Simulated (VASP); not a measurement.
# Ti (P6_3/mmc) in VASP: elastic constants with PBEsol

Aim: the elastic constants of Ti with PBEsol.

All numbers are computed with VASP 6.6.1; they aren't measurements. Logs are shortened: lines on timing, memory, paths and dates and some standing lists are left out, and cuts for length are marked.

## Step 1: The cell of the first run

Symmetry: P6_3/mmc, No. 194, hexagonal system. Conventional cell: a = 2.849 Å, b = 2.849 Å, c = 4.524 Å, α = 90.00°, β = 90.00°, γ = 120.00°. Within 3.7 Å of Ti (site symmetry -6m2) lie 12 Ti at 2.80 to 2.85 Å.

## Step 2: Elastic constants, PBEsol

The input, INCAR:

```
  PREC = Accurate
  ENCUT = 600
  EDIFF = 1E-8
  ISMEAR = -1
  SIGMA = 0.15
  LREAL = False
  LASPH = True
  NELM = 100
  ALGO = Normal
  ISIF = 3
  LWAVE = False
  LCHARG = False
  GGA = PS
  NBANDS = 19
  IBRION = 6
  NFREE = 2
  POTIM = 0.015
  NSW = 1
  KPAR = 4
```

The input, KPOINTS:

```
regular mesh
0
Gamma
  18 18 10
```

The input, POSCAR:

```
Ti
1.0
    2.8485852831      0.0000000000      0.0000000000
   -1.4242926415      2.4669472200      0.0000000000
    0.0000000000      0.0000000000      4.5241285600
Ti
2
Direct
    0.3333333333      0.6666666667      0.2500000000
    0.6666666667      0.3333333333      0.7500000000
```

Potentials or basis: VASP PAW PBE potentials, release 64 (Ti_sv).

Started as:

```sh
$ cat potpaw_PBE.64/Ti_sv/POTCAR > POTCAR
$ mpirun -np 4 vasp_std > vasp.out
```

OUTCAR:

```text
PREC = Accurate
   ENCUT = 600
   EDIFF = 1E-8
   ISMEAR = -1
   LREAL = False
   LASPH = True
   NELM = 100
   ISIF = 3
   GGA = PS
   IBRION = 6
   NFREE = 2
   POTIM = 0.015
   NSW = 1

 ion  position               nearest neighbor table
   1  0.333  0.667  0.250-   2 2.80   2 2.80   2 2.80   2 2.80   2 2.80   2 2.80
   2  0.667  0.333  0.750-   1 2.80   1 2.80   1 2.80   1 2.80   1 2.80   1 2.80

  LATTYP: Found a hexagonal cell.
 ALAT       =     2.8485852831
 C/A-ratio  =     1.5882019004

  Lattice vectors:

 A1 = (   2.8485852831,   0.0000000000,   0.0000000000)
 A2 = (  -1.4242926415,   2.4669472200,   0.0000000000)
 A3 = (   0.0000000000,   0.0000000000,   4.5241285600)

Analysis of symmetry for initial positions (statically):
=====================================================================
 Subroutine PRICEL returns:
 Original cell was already a primitive cell.

 Routine SETGRP: Setting up the symmetry group for a
 hexagonal supercell.

 Subroutine GETGRP returns: Found 24 space group operations
 (whereof 12 operations were pure point group operations)
 out of a pool of 24 trial point group operations.

The static configuration has the point symmetry D_3d.
 The point group associated with its full space group is D_6h.

Analysis of symmetry for dynamics (positions and initial velocities):
=====================================================================
 Subroutine PRICEL returns:
 Original cell was already a primitive cell.

 Routine SETGRP: Setting up the symmetry group for a
 hexagonal supercell.

 Subroutine GETGRP returns: Found 24 space group operations
 (whereof 12 operations were pure point group operations)
 out of a pool of 24 trial point group operations.

The dynamic configuration has the point symmetry D_3d.
 The point group associated with its full space group is D_6h.

 Subroutine INISYM returns: Found 24 space group operations
 (whereof 12 operations are pure point group operations),
 and found     1 'primitive' translations

----------------------------------------------------------------------------------------

                                     Primitive cell

  volume of cell :      31.7925

  direct lattice vectors                    reciprocal lattice vectors
     2.848585283  0.000000000  0.000000000     0.351051452  0.202679650  0.000000000
    -1.424292641  2.466947220  0.000000000     0.000000000  0.405359301  0.000000000
     0.000000000  0.000000000  4.524128560     0.000000000  0.000000000  0.221037043

  length of vectors
     2.848585283  2.848585283  4.524128560     0.405359301  0.405359301  0.221037043

  position of ions in fractional coordinates (direct lattice)
     0.333333333  0.666666667  0.250000000
     0.666666667  0.333333333  0.750000000

  ion indices of the primitive-cell ions
   primitive index   ion index
                 1           1
                 2           2

----------------------------------------------------------------------------------------

 KPOINTS: regular mesh

Automatic generation of k-mesh.
[... 111 lines left out ...]
  ext. energy  EPLUGINS =         0.00000000
  ---------------------------------------------------
  free energy    TOTEN  =       -16.72811288 eV

  energy without entropy =      -16.55591939  energy(sigma->0) =      -16.64201613

------------------------ aborting loop because EDIFF is reached ----------------------------------------

  FORCE on cell =-STRESS in cart. coord.  units (eV):
  Direction    XX          YY          ZZ          XY          YZ          ZX
  --------------------------------------------------------------------------------------
  -------------------------------------------------------------------------------------
  Total        1.3083278      1.3083278      1.3104366      0.0000000      0.0000000     -0.0000000
  in kB       65.9330428     65.9330428     66.0393160      0.0000000      0.0000000     -0.0000000
  external PRESSURE =      65.9684672 kB  Pullay stress =       0.0000000 kB
[... 89 lines left out ...]
  FREE ENERGIE OF THE ION-ELECTRON SYSTEM (eV)
  ---------------------------------------------------
  free  energy   TOTEN  =       -16.7034496405 eV

  energy  without entropy=      -16.5330619689  energy(sigma->0) =      -16.61825580

[... ionic steps 4 to 14 ...]

--------------------------------------- Ionic step       15  -------------------------------------------

 number of electron      24.0000003 magnetization

------------------------ aborting loop because EDIFF is reached ----------------------------------------
[... 67 lines left out ...]
--------------------------------------- Ionic step       17  -------------------------------------------

 number of electron      24.0000005 magnetization

 Free energy of the ion-electron system (eV)
  ---------------------------------------------------
  ext. energy  EPLUGINS =         0.00000000
  ---------------------------------------------------
  free energy    TOTEN  =       -16.72754761 eV

  energy without entropy =      -16.55545688  energy(sigma->0) =      -16.64150225

 E-fermi :   9.1295     XC(G=0): -12.0641

 val. band max:        9.1290205482   @ k =  -0.2778   0.6111   0.4000
 cond. band min:       9.1320619069   @ k =   0.0000   0.1667   0.1000
 fundamental gap:      0.0030413587
 Fermi energy:         9.1295353397

 k-point     1 :       0.0000    0.0000    0.0000
  band No.  band energies     occupation
      1     -47.2949      2.00000
      2     -47.0976      2.00000
      3     -24.0867      2.00000
      4     -23.2523      2.00000
      5     -23.2523      2.00000
      6     -23.1366      2.00000
[... 505 lines left out ...]
      6     -23.4779      2.00000
[... 11 lines left out ...]
     18      13.0839      0.00000
     19      13.9491      0.00000

 [... further k-points ...]
[... 5 lines left out ...]
  --------------------------------------------------------------------------------------
  -------------------------------------------------------------------------------------
  Total        1.3099296      1.3099296      1.3145214      0.0000000      0.0000000      0.0000000
  in kB       66.0137653     66.0137653     66.2451681      0.0000000      0.0000000      0.0000000
  external PRESSURE =      66.0908995 kB  Pullay stress =       0.0000000 kB
[... 17 lines left out ...]
  FREE ENERGIE OF THE ION-ELECTRON SYSTEM (eV)
  ---------------------------------------------------
  free  energy   TOTEN  =       -16.7275476083 eV

  energy  without entropy=      -16.5554568829  energy(sigma->0) =      -16.64150225

 INTERNAL STRAIN TENSORS FROM STRAINED CELLS
 ============================================

 INTERNAL STRAIN TENSOR FOR ION    1 for displacements in x,y,z  (eV/Angst):
          X           Y           Z          XY          YZ          ZX
  --------------------------------------------------------------------------------
  x    -0.00000     0.00000    -0.00000    -2.95427     0.00000     0.00000
  y    -2.95478     2.94980     0.00000    -0.00009     0.00011     0.00022
  z    -0.00000     0.00000     0.00000     0.00000     0.00125     0.00000

 INTERNAL STRAIN TENSORS FROM DISPLACED ATOMS
 ============================================

 INTERNAL STRAIN TENSOR FOR ION    1 for displacements in x,y,z  (eV/Angst):
          X           Y           Z          XY          YZ          ZX
  --------------------------------------------------------------------------------
  x    -0.00000     0.00000     0.00000    -2.96367     0.00000     0.00000
  y    -2.96367     2.96367     0.00000     0.00000     0.00000     0.00000
  z    -0.00000     0.00000    -0.00000    -0.00000    -0.00000    -0.00000

 INTERNAL STRAIN TENSOR FOR ION    2 for displacements in x,y,z  (eV/Angst):
          X           Y           Z          XY          YZ          ZX
  --------------------------------------------------------------------------------
  x     0.00000    -0.00000     0.00000     2.96367     0.00000     0.00000
  y     2.96367    -2.96367    -0.00000    -0.00000     0.00000     0.00000
  z     0.00000    -0.00000     0.00000     0.00000     0.00000     0.00000

 Eigenvectors and eigenvalues of the dynamical matrix
 ----------------------------------------------------

   1 f  =    7.165960 THz    45.025056 2PiTHz  239.030705 cm-1    29.636017 meV
             X         Y         Z           dx          dy          dz
     -0.000000  1.644631  1.131032     0.000000   -0.000000    0.707107
      1.424293  0.822316  3.393096     0.000000   -0.000000   -0.707107
[... 11 lines left out ...]
   4 f  =    0.000000 THz     0.000000 2PiTHz    0.000001 cm-1     0.000000 meV
             X         Y         Z           dx          dy          dz
     -0.000000  1.644631  1.131032    -0.693825    0.129255   -0.043586
      1.424293  0.822316  3.393096    -0.693825    0.129255   -0.043586

   5 f/i=    0.000000 THz     0.000000 2PiTHz    0.000001 cm-1     0.000000 meV
             X         Y         Z           dx          dy          dz
     -0.000000  1.644631  1.131032     0.131546    0.574249   -0.391067
      1.424293  0.822316  3.393096     0.131546    0.574249   -0.391067

   6 f/i=    0.000000 THz     0.000000 2PiTHz    0.000002 cm-1     0.000000 meV
             X         Y         Z           dx          dy          dz
     -0.000000  1.644631  1.131032     0.036088    0.391830    0.587509
      1.424293  0.822316  3.393096     0.036088    0.391830    0.587509

--------------------------------------------------------------------------------------------------------

 ELASTIC MODULI CONTR FROM IONIC RELAXATION (kBar)
 Direction    XX          YY          ZZ          XY          YZ          ZX
 --------------------------------------------------------------------------------
 XX        -454.5535    454.5535      0.0000     -0.0000     -0.0000     -0.0000
 YY         454.5535   -454.5535     -0.0000     -0.0000      0.0000      0.0000
 ZZ           0.0000     -0.0000     -0.0000     -0.0000     -0.0000     -0.0000
 XY          -0.0000     -0.0000     -0.0000   -454.5535     -0.0000     -0.0000
 YZ          -0.0000      0.0000     -0.0000     -0.0000     -0.0000     -0.0000
 ZX          -0.0000      0.0000     -0.0000     -0.0000     -0.0000     -0.0000
 --------------------------------------------------------------------------------

 TOTAL ELASTIC MODULI (kBar)
 Direction    XX          YY          ZZ          XY          YZ          ZX
 --------------------------------------------------------------------------------
 XX        1667.1177   1303.0392    946.8898      0.0000     -0.0000      0.0000
 YY        1303.0392   1667.1177    946.8898      0.0000     -0.0000      0.0000
 ZZ         946.8898    946.8898   2145.8020      0.0000     -0.0000     -0.0000
 XY           0.0000      0.0000      0.0000    182.0392     -0.0000      0.0000
 YZ          -0.0000     -0.0000     -0.0000      0.0000    343.4780      0.0000
 ZX           0.0000      0.0000     -0.0000      0.0000      0.0000    343.4779
 --------------------------------------------------------------------------------
```

Wall time 37 min (4 MPI ranks of Oxide Virtual Turin-like, shared host); peak memory 1 GiB.

Results:

| Property | Result |
| --- | --- |
| Voigt bulk modulus | 139 GPa |
| Highest phonon frequency at Γ | 239 cm⁻¹ |

Phonon frequencies in cm⁻¹ (negative: imaginary):
```csv
q point,frequencies
"(0.000, 0.000, 0.000)",0 0 0 105 105 239
```

Elastic tensor in Voigt notation (GPa, in the Cartesian axes of the cell as first typed):
```
173 137 101   0   0   0
137 173 101   0   0   0
101 101 221   0   0   0
  0   0   0  34   0   0
  0   0   0   0  34   0
  0   0   0   0   0  18
```

Clamped-ion elastic tensor (GPa):
```
219  91 101   0   0   0
 91 219 101   0   0   0
101 101 221   0   0   0
  0   0   0  34   0   0
  0   0   0   0  34   0
  0   0   0   0   0  64
```

On the elastic constants: the cell is under a pressure of 6.6 GPa, the mean of the first three numbers on the first "in kB" line of OUTCAR. By convention, VASP's IBRION = 6 tables give the curvature of the energy in logarithmic strain, while the moduli and stability follow from the slopes of stress against strain. In a stressed cell the two differ by the pressure in the nine constants of the upper-left block (C11, C12, …, C33). So 6.6 GPa was added to those nine, and the others, such as C44, are unchanged. That makes C11 173 GPa in place of 167, and the Voigt bulk modulus 139 GPa in place of 132. The table in the OUTCAR excerpt is as VASP printed it.

Caveat: the cell is under stress, which shifts elastic constants; the PAW data sets were made with another functional, which shifts forces and pressure a little.
